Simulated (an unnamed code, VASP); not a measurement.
**One calculation of ZrTi5N6, two programs**

```
Zr Ti N
1.0
     3.28171    0.00000    0.00000
     0.00000    3.28171    0.00000
     0.00000    0.00000   13.92310
Zr Ti N
1 5 6
Direct
  0.50000 0.50000 0.50000
  0.00000 0.00000 0.66667
  0.00000 0.00000 0.33333
  0.50000 0.50000 0.16667
  0.00000 0.00000 0.00000
  0.50000 0.50000 0.83333
  0.00000 0.00000 0.83333
  0.50000 0.50000 0.66667
  0.00000 0.00000 0.50000
  0.50000 0.50000 0.33333
  0.00000 0.00000 0.16667
  0.50000 0.50000 0.00000
```

Alike in both runs: task single point; functional PBE; k mesh 6 × 6 × 2; occupations gaussian, width 0.1 eV; collinear spin.

|  | VASP | unnamed code |
| --- | --- | --- |
| version | VASP 6.6.1 | unnamed code |
| potentials or method | VASP PAW PBE potentials, release 64 (Zr_sv, Ti_sv, N) | scalar-relativistic, plane waves, PAW |
| plane-wave cutoff (eV) | 520 | 420 |
| valence electrons in the cell | 102 | 102 |

VASP gave:

- gap on the k mesh at the Fermi level (eV): none
- rms of the force components (eV/Å): 0.188
- net moment per atom (μB): 0.00

Task: Which values does the unnamed code return?

Result: gap on the k mesh at the Fermi level (eV): none; rms of the force components (eV/Å): 0.187; net moment per atom (μB): 0.00.

Atom by atom the forces differ by 0.002 eV/Å (rms over components). A gap of «none» marks a metal or a gap that the smearing closes. The unnamed code's warnings: seeded moment not kept.

Cost of the runs:

- unnamed code: 33 s of wall time on 1 thread of an Intel Xeon 6975P-C (Granite Rapids), started by `dft run input.yaml --threads 1 --pin off --max-ram 2560MiB --backend cpu --events-out ev --progress --plain --runs-dir out`.

Each run was timed once on a host shared with other jobs, which can slow it. A time includes anything else that the run computed. The unnamed code was a development build. These times show the scale of the cost.
